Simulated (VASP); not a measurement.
# Li2O in VASP: further runs

Li2O is run at these levels: PBEsol; tasks: single point.

Everything below comes from runs of VASP 6.6.1. Logs are shortened: lines on timing, memory, paths and dates and some standing lists are left out, and cuts for length are marked.

## 1. The cell of the first run

The structure is trigonal, space group R3m (No. 160). Conventional cell: a = 3.180 Å, b = 3.180 Å, c = 8.029 Å, α = 90.00°, β = 90.00°, γ = 120.00°. Within 2.6 Å of Li (site symmetry 3m) lie 4 O at 1.95 to 2.01 Å and 6 Li at 2.23 to 2.31 Å. Within 2.6 Å of Li (site symmetry 3m) lie 4 O at 1.93 to 2.07 Å and 6 Li at 2.23 to 2.31 Å. Within 2.6 Å of O (site symmetry 3m) lie 8 Li at 1.93 to 2.07 Å.

## 2. Single point, PBEsol (strained and its atoms moved)

Contents of INCAR:

```
SYSTEM = Li2O
PREC = Accurate
ENCUT = 520
EDIFF = 1E-7
ISMEAR = 0
SIGMA = 0.02
LREAL = .FALSE.
LASPH = .TRUE.
NELM = 100
ALGO = Normal
ISIF = 2
LWAVE = .FALSE.
LCHARG = .FALSE.
GGA = PS
NBANDS = 13
```

Contents of KPOINTS:

```
regular mesh
0
G
  8 8 8
  0 0 0
```

Contents of POSCAR:

```
Li2O
1.0
    0.0000000000      2.2483444400      2.2483444400
    2.2945344400     -0.0461900000      2.2945344400
    2.2483444400      2.2483444400      0.0000000000
Li O
2 1
Direct
    0.2531237887      0.2406286338      0.2531237887
    0.7447268523      0.7658194430      0.7447268523
    0.0021493589     -0.0064480767      0.0021493589
```

Potentials or basis: VASP PAW PBE potentials, release 64 (Li_sv, O).

Launch:

```console
> cat potpaw_PBE.64/Li_sv/POTCAR potpaw_PBE.64/O/POTCAR > POTCAR
> mpirun -np 1 vasp_std > vasp.out
```

OUTCAR:

```text
SYSTEM = Li2O
   PREC = Accurate
   ENCUT = 520
   EDIFF = 1E-7
   ISMEAR = 0
   LREAL = .FALSE.
   LASPH = .TRUE.
   NELM = 100
   ISIF = 2
   GGA = PS

 ion  position               nearest neighbor table
   1  0.253  0.241  0.253-   3 1.95   3 1.95   3 1.95   3 2.01   2 2.23   2 2.23   2 2.23   2 2.31
                             2 2.31   2 2.31
   2  0.745  0.766  0.745-   3 1.93   3 1.93   3 1.93   3 2.07   1 2.23   1 2.23   1 2.23   1 2.31
                             1 2.31   1 2.31
   3  0.002  0.994  0.002-   2 1.93   2 1.93   2 1.93   1 1.95   1 1.95   1 1.95   1 2.01   2 2.07

  LATTYP: Found a trigonal (rhomboedric) cell.
 ALAT       =     3.2452904506
 COS(alpha) =     0.5200250791

  Lattice vectors:

 A1 = (   0.0461900000,  -2.2945344400,   2.2945344400)
 A2 = (   2.2945344400,  -2.2945344400,   0.0461900000)
 A3 = (   2.2945344400,  -0.0461900000,   2.2945344400)

Analysis of symmetry for initial positions (statically):
=====================================================================
 Subroutine PRICEL returns:
 Original cell was already a primitive cell.

 Routine SETGRP: Setting up the symmetry group for a
 trigonal (rhombohedral) supercell.

 Subroutine GETGRP returns: Found  6 space group operations
 (whereof  6 operations were pure point group operations)
 out of a pool of 12 trial point group operations.

The static configuration has the point symmetry C_3v.

Analysis of symmetry for dynamics (positions and initial velocities):
=====================================================================
 Subroutine PRICEL returns:
 Original cell was already a primitive cell.

 Routine SETGRP: Setting up the symmetry group for a
 trigonal (rhombohedral) supercell.

 Subroutine GETGRP returns: Found  6 space group operations
 (whereof  6 operations were pure point group operations)
 out of a pool of 12 trial point group operations.

The dynamic configuration has the point symmetry C_3v.

 Subroutine INISYM returns: Found  6 space group operations
 (whereof  6 operations are pure point group operations),
 and found     1 'primitive' translations

----------------------------------------------------------------------------------------

                                     Primitive cell

  volume of cell :      23.4315

  direct lattice vectors                    reciprocal lattice vectors
     0.000000000  2.248344440  2.248344440    -0.220169797  0.220169797  0.224601913
     2.294534440 -0.046190000  2.294534440     0.215737681 -0.215737681  0.215737681
     2.248344440  2.248344440  0.000000000     0.224601913  0.220169797 -0.220169797

  length of vectors
     3.179639200  3.245290451  3.179639200     0.383921213  0.373668624  0.383921213

  position of ions in fractional coordinates (direct lattice)
     0.253123789  0.240628634  0.253123789
     0.744726852  0.765819443  0.744726852
     0.002149359  0.993551923  0.002149359

  ion indices of the primitive-cell ions
   primitive index   ion index
                 1           1
                 2           2
                 3           3

----------------------------------------------------------------------------------------

 KPOINTS: regular mesh

Automatic generation of k-mesh.
 Grid dimensions read from file:
 generate k-points for:    8    8    8

 Generating k-lattice:

  Cartesian coordinates                     Fractional coordinates (reciprocal lattice)
    -0.027521225  0.027521225  0.028075239     0.125000000  0.000000000  0.000000000
     0.026967210 -0.026967210  0.026967210     0.000000000  0.125000000  0.000000000
     0.028075239  0.027521225 -0.027521225     0.000000000  0.000000000  0.125000000

  Length of vectors
     0.047990152  0.046708578  0.047990152

  Shift w.r.t. Gamma in fractional coordinates (k-lattice)
     0.000000000  0.000000000  0.000000000

 Subroutine IBZKPT returns following result:
 ===========================================

 Found     65 irreducible k-points:

 Following reciprocal coordinates:
            Coordinates               Weight
  0.000000  0.000000  0.000000      1.000000
  0.125000  0.000000  0.000000      6.000000
  0.250000  0.000000  0.000000      6.000000
  0.375000  0.000000  0.000000      6.000000
  0.500000  0.000000  0.000000      3.000000
  0.000000  0.125000  0.000000      2.000000
[... 16 lines left out ...]
  0.125000  0.375000  0.000000      6.000000
  0.250000  0.375000  0.000000      6.000000
 [... further k-points ...]
   k-points           NKPTS =     65   k-points in BZ     NKDIM =     65   number of bands    NBANDS=     13
   number of dos      NEDOS =    301   number of ions     NIONS =      3
   total plane-waves  NPLWV =  13824
   dimension x,y,z NGX =    24 NGY =   24 NGZ =   24
   dimension x,y,z NGXF=    48 NGYF=   48 NGZF=   48
   ions per type =               2   1
   NGX,Y,Z   is equivalent  to a cutoff of  12.55, 12.29, 12.55 a.u.
   NGXF,Y,Z  is equivalent  to a cutoff of  25.10, 24.59, 25.10 a.u.
 SYSTEM =  Li2O
   PREC   = accura    normal or accurate (medium, high low for compatibility)
   ISTART =      0    job   : 0-new  1-cont  2-samecut
   ICHARG =      2    charge: 1-file 2-atom 10-const
   ISPIN  =      1    spin polarized calculation?
   LNONCOLLINEAR =      F non collinear calculations
   LSORBIT =      F    spin-orbit coupling
   LASPH  =      T    aspherical Exc in radial PAW
   ENCUT  =  520.0 eV  38.22 Ry    6.18 a.u.   5.91  6.03  5.91*2*pi/ulx,y,z
   NELM   =    100;   NELMIN=  2; NELMDL= -5     # of ELM steps
   EDIFF  = 0.1E-06   stopping-criterion for ELM
   LREAL  =      F    real-space projection
   EDIFFG = 0.1E-05   stopping-criterion for IOM
   NSW    =      0    number of steps for IOM
   IBRION =     -1    ionic relax: 0-MD 1-quasi-New 2-CG
   NFREE  =      0    steps in history (QN), initial steepest desc. (CG)
   ISIF   =      2    stress and relaxation
   ISYM   =      2    0-nonsym 1-usesym 2-fastsym
   POTIM  = 0.5000    time-step for ionic-motion
   TEBEG  =    0.0;   TEEND  =   0.0 temperature during run
   PSTRESS=    0.0 pullay stress
   NELECT =      12.0000    total number of electrons
   NUPDOWN=      -1.0000    fix difference up-down
   EMIN   =  10.00;   EMAX   =-10.00  energy-range for DOS
   EFERMI =   0.00;   METHOD = LEGACY
   ISMEAR =     0;   SIGMA  =   0.02  broadening in eV -4-tet -1-fermi 0-gaus
   EFERMI_NEDOS =   21; number of points for ismear=-14 and -15
   IALGO  =     38    algorithm
   IMIX   =      4    mixing-type and parameters
     AMIX     =   0.40;   BMIX     =  1.00
     AMIX_MAG =   1.60;   BMIX_MAG =  1.00
  volume/ion in A,a.u.               =       7.81        52.71
  Fermi-wavevector in a.u.,A,eV,Ry     =   1.309791  2.475146 23.341510  1.715553
  Thomas-Fermi vector in A             =   2.440366
   LORBIT       =      0    0 simple, 1 ext, 2 COOP (PROOUT), +10 PAW based schemes
   GGA     = PS    functional components
   LHFCALC =     F    Hartree Fock is set to
   AEXX    =    0.0000 exact exchange contribution
   IVDW    =     0    specifies the selected vdW correction
   LEPSILON=     F    determine dielectric tensor
   LRPA    =     F    only Hartree local field effects (RPA)
 non-spin polarized calculation
 Gauss-broadening in eV      SIGMA  =   0.02
  energy-cutoff  :      520.00
  volume of cell :       23.43
 maximum number of plane-waves:       644
   NGX = 11   NGY = 13   NGZ = 11

 number of electron      12.0000008 magnetization

 Free energy of the ion-electron system (eV)
  ---------------------------------------------------
  ext. energy  EPLUGINS =         0.00000000
  ---------------------------------------------------
  free energy    TOTEN  =       -14.72212204 eV

  energy without entropy =      -14.72212204  energy(sigma->0) =      -14.72212204

 E-fermi :   1.7521     XC(G=0): -10.1364

 val. band max:        1.5169409383   @ k =   0.0000   0.0000   0.0000
 cond. band min:       6.4136497582   @ k =   0.5000   0.5000   0.0000
 fundamental gap:      4.8967088199
 Fermi energy:         1.7520858229

 k-point     1 :       0.0000    0.0000    0.0000
  band No.  band energies     occupation
      1     -40.6889      2.00000
      2     -40.2737      2.00000
      3     -13.9342      2.00000
      4       1.4852      2.00000
      5       1.4852      2.00000
      6       1.5169      2.00000
      7       7.0053      0.00000
      8      13.2410      0.00000
      9      13.7954      0.00000
     10      13.7955      0.00000
     11      20.4159      0.00000
     12      21.0786      0.00000
     13      21.0787      0.00000

 k-point     2 :       0.1250    0.0000    0.0000
  band No.  band energies     occupation
      1     -40.6703      2.00000
      2     -40.2870      2.00000
      3     -13.9049      2.00000
      4       0.9621      2.00000
      5       1.3968      2.00000
      6       1.4395      2.00000
      7       7.4065      0.00000
      8      13.4241      0.00000
      9      13.8761      0.00000
     10      14.0496      0.00000
     11      19.1464      0.00000
     12      19.5790      0.00000
     13      21.5789      0.00000

 k-point     3 :       0.2500    0.0000    0.0000
  band No.  band energies     occupation
      1     -40.6185      2.00000
      2     -40.3256      2.00000
      3     -13.8295      2.00000
      4      -0.1238      2.00000
      5       1.1969      2.00000
      6       1.2719      2.00000
      7       8.3967      0.00000
      8      13.4695      0.00000
      9      13.8874      0.00000
     10      14.3618      0.00000
     11      18.2936      0.00000
     12      18.6817      0.00000
     13      22.9778      0.00000
[... 305 lines left out ...]
 k-point    23 :       0.1250    0.3750    0.0000
  band No.  band energies     occupation
      1     -40.5686      2.00000
      2     -40.3674      2.00000
      3     -13.7488      2.00000
      4      -0.7898      2.00000
      5       0.9025      2.00000
      6       1.0318      2.00000
      7       9.0369      0.00000
      8      13.0936      0.00000
      9      14.2010      0.00000
     10      14.8094      0.00000
     11      17.6861      0.00000
     12      21.2200      0.00000
     13      23.8763      0.00000

 k-point    24 :       0.2500    0.3750    0.0000
  band No.  band energies     occupation
      1     -40.5666      2.00000
      2     -40.3628      2.00000
      3     -13.7369      2.00000
      4      -0.2930      2.00000
      5       0.5294      2.00000
      6       0.5803      2.00000
      7       7.8466      0.00000
      8      14.0564      0.00000
      9      14.7483      0.00000
     10      15.6648      0.00000
     11      16.7251      0.00000
     12      23.6781      0.00000
     13      23.7204      0.00000

 [... further k-points ...]
[... 5 lines left out ...]
  --------------------------------------------------------------------------------------
  -------------------------------------------------------------------------------------
  Total        0.4312520      0.4312520      0.4312520      0.1975866      0.1975866     -0.1975866
  in kB       29.4877750     29.4877750     29.4877750     13.5104048     13.5104048    -13.5104048
  external PRESSURE =      29.4877750 kB  Pullay stress =       0.0000000 kB

 VOLUME and BASIS-vectors are now :
 -----------------------------------------------------------------------------
  energy-cutoff  :      520.00
  volume of cell :       23.43
      direct lattice vectors                 reciprocal lattice vectors
     0.000000000  2.248344440  2.248344440    -0.220169797  0.220169797  0.224601913
     2.294534440 -0.046190000  2.294534440     0.215737681 -0.215737681  0.215737681
     2.248344440  2.248344440  0.000000000     0.224601913  0.220169797 -0.220169797

 POSITION                                       TOTAL-FORCE (eV/Angst)
 -----------------------------------------------------------------------------------
      1.12124      1.12710      1.12124         0.120486     -0.120486      0.120486
      3.43160      3.31343      3.43160        -0.188706      0.188706     -0.188706
      2.28457     -0.03623      2.28457         0.068220     -0.068220      0.068220
 -----------------------------------------------------------------------------------
    total drift:                                0.000192     -0.000193      0.000192

  FREE ENERGIE OF THE ION-ELECTRON SYSTEM (eV)
  ---------------------------------------------------
  free  energy   TOTEN  =       -14.7221220423 eV

  energy  without entropy=      -14.7221220423  energy(sigma->0) =      -14.72212204
```

Run time: 8 s. Hardware: 1 thread of Intel Xeon 6975P-C, shared host; peak memory 0.14 GiB.

Results:

| Item | Value |
| --- | --- |
| Free energy | -14.7221 eV |
| Largest force | 0.327 eV/Å |
| Band gap on the k mesh | 4.90 eV, indirect (least direct gap 5.49 eV) |

Forces on the atoms (eV/Å):
```
Li   0.120 -0.120  0.120
Li  -0.189  0.189 -0.189
O    0.068 -0.068  0.068
```

Caveat: the cell differs from its parent crystal (strained and its atoms moved); the cutoff is under 1.25 times the usual one of these potentials, so pressure, stress and relaxed cells hold a basis-set (Pulay) error; the PAW data sets were made with another functional, which shifts forces and pressure a little. A k mesh can miss the band edges.

## 3. Single point, PBEsol

This run uses another cell than the first one, of 8.21 Å³/atom, 1.051 times its volume.

Contents of INCAR:

```
PREC = Accurate ; ENCUT = 750
EDIFF = 1E-6 ; ISMEAR = 0
SIGMA = 0.1 ; LREAL = False
LASPH = True ; NELM = 120
ALGO = Normal ; ISIF = 2
LWAVE = False ; LCHARG = False
GGA = PS ; NBANDS = 13
GGA_COMPAT = False
```

Contents of KPOINTS:

```
Automatic mesh
0
Gamma
  6 6 6
```

Contents of POSCAR:

```
Li2O
1.0
    0.0000000000      2.3095000000      2.3095000000
    2.3095000000      0.0000000000      2.3095000000
    2.3095000000      2.3095000000      0.0000000000
Li O
2 1
Direct
    0.2500000000      0.2500000000      0.2500000000
    0.7500000000      0.7500000000      0.7500000000
    0.0000000000      0.0000000000      0.0000000000
```

Potentials or basis: VASP PAW PBE potentials, release 64 (Li_sv, O).

Launch:

```console
> cat potpaw_PBE.64/Li_sv/POTCAR potpaw_PBE.64/O/POTCAR > POTCAR
> mpirun -np 1 vasp_std > vasp.out
```

OUTCAR:

```text
PREC = Accurate
   ENCUT = 750
   EDIFF = 1E-6
   ISMEAR = 0
   LREAL = False
   LASPH = True
   NELM = 120
   ISIF = 2
   GGA = PS

 ion  position               nearest neighbor table
   1  0.250  0.250  0.250-   3 2.00   3 2.00   3 2.00   3 2.00   2 2.31   2 2.31   2 2.31   2 2.31
                             2 2.31   2 2.31
   2  0.750  0.750  0.750-   3 2.00   3 2.00   3 2.00   3 2.00   1 2.31   1 2.31   1 2.31   1 2.31
                             1 2.31   1 2.31
   3  0.000  0.000  0.000-   2 2.00   2 2.00   2 2.00   1 2.00   2 2.00   1 2.00   1 2.00   1 2.00

  LATTYP: Found a face centered cubic cell.
 ALAT       =     4.6190000000

  Lattice vectors:

 A1 = (   0.0000000000,   2.3095000000,   2.3095000000)
 A2 = (   2.3095000000,   0.0000000000,   2.3095000000)
 A3 = (   2.3095000000,   2.3095000000,   0.0000000000)

Analysis of symmetry for initial positions (statically):
=====================================================================
 Subroutine PRICEL returns:
 Original cell was already a primitive cell.

 Routine SETGRP: Setting up the symmetry group for a
 face centered cubic supercell.

 Subroutine GETGRP returns: Found 48 space group operations
[... 176 lines left out ...]
      9      13.0305      0.00000
     10      13.0305      0.00000
     11      20.0594      0.00000
     12      20.0594      0.00000
     13      20.0594      0.00000
[... 226 lines left out ...]
  band No.  band energies     occupation
      1     -40.8782      2.00000
      2     -40.8213      2.00000
      3     -13.8484      2.00000
      4      -0.5303      2.00000
      5      -0.3363      2.00000
      6      -0.2294      2.00000
      7       7.5196      0.00000
      8      12.4465      0.00000
      9      14.9296      0.00000
     10      15.5308      0.00000
     11      17.9450      0.00000
     12      21.0775      0.00000
     13      23.0812      0.00000

------------------------ aborting loop because EDIFF is reached ----------------------------------------

  FORCE on cell =-STRESS in cart. coord.  units (eV):
  Direction    XX          YY          ZZ          XY          YZ          ZX
  --------------------------------------------------------------------------------------
  -------------------------------------------------------------------------------------
  Total       -0.3006726     -0.3006726     -0.3006726      0.0000000     -0.0000000      0.0000000
  in kB      -19.5533224    -19.5533224    -19.5533224      0.0000000     -0.0000000      0.0000000
  external PRESSURE =     -19.5533224 kB  Pullay stress =       0.0000000 kB

 VOLUME and BASIS-vectors are now :
 -----------------------------------------------------------------------------
  energy-cutoff  :      750.00
  volume of cell :       24.64
      direct lattice vectors                 reciprocal lattice vectors
     0.000000000  2.309500000  2.309500000    -0.216497077  0.216497077  0.216497077
     2.309500000  0.000000000  2.309500000     0.216497077 -0.216497077  0.216497077
     2.309500000  2.309500000  0.000000000     0.216497077  0.216497077 -0.216497077

 POSITION                                       TOTAL-FORCE (eV/Angst)
 -----------------------------------------------------------------------------------
      1.15475      1.15475      1.15475         0.000000     -0.000000     -0.000000
      3.46425      3.46425      3.46425         0.000000      0.000000      0.000000
      0.00000      0.00000      0.00000        -0.000000     -0.000000     -0.000000
 -----------------------------------------------------------------------------------
    total drift:                                0.000000     -0.000000      0.000000

  FREE ENERGIE OF THE ION-ELECTRON SYSTEM (eV)
  ---------------------------------------------------
  free  energy   TOTEN  =       -14.7545010599 eV

  energy  without entropy=      -14.7545010599  energy(sigma->0) =      -14.75450106
```

OSZICAR:

```text
N       E                     dE             d eps       ncg     rms          rms(c)
DAV:   1     0.589192587030E+02    0.58919E+02   -0.70372E+03   416   0.128E+03
DAV:   2    -0.103939551097E+02   -0.69313E+02   -0.66280E+02   491   0.272E+02
DAV:   3    -0.162833693093E+02   -0.58894E+01   -0.58375E+01   733   0.564E+01
DAV:   4    -0.163656431464E+02   -0.82274E-01   -0.82264E-01   490   0.771E+00
DAV:   5    -0.163661708286E+02   -0.52768E-03   -0.52767E-03   611   0.528E-01    0.699E+00
DAV:   6    -0.148131111723E+02    0.15531E+01   -0.74180E+00   456   0.143E+01    0.280E+00
DAV:   7    -0.147684303139E+02    0.44681E-01   -0.18453E-01   516   0.301E+00    0.147E+00
DAV:   8    -0.147560737101E+02    0.12357E-01   -0.70123E-02   451   0.253E+00    0.412E-01
DAV:   9    -0.147542671989E+02    0.18065E-02   -0.59645E-03   539   0.649E-01    0.119E-01
DAV:  10    -0.147545218658E+02   -0.25467E-03   -0.54596E-04   481   0.204E-01    0.465E-02
DAV:  11    -0.147545006733E+02    0.21193E-04   -0.48899E-05   541   0.751E-02    0.109E-02
DAV:  12    -0.147545010599E+02   -0.38657E-06   -0.49661E-06   525   0.250E-02
   1 F= -.14754501E+02 E0= -.14754501E+02  d E =-.615103E-14
```

Run time: 16 s. Hardware: 1 thread of Intel Xeon 8259CL, shared host; peak memory 0.16 GiB.

What came out:

* Free energy: -14.7545 eV
* Pressure: -2.0 GPa
* Band gap on the k mesh: 4.82 eV, indirect (least direct gap 5.16 eV)

Caveat: the PAW data sets were made with another functional, which shifts forces and pressure a little.
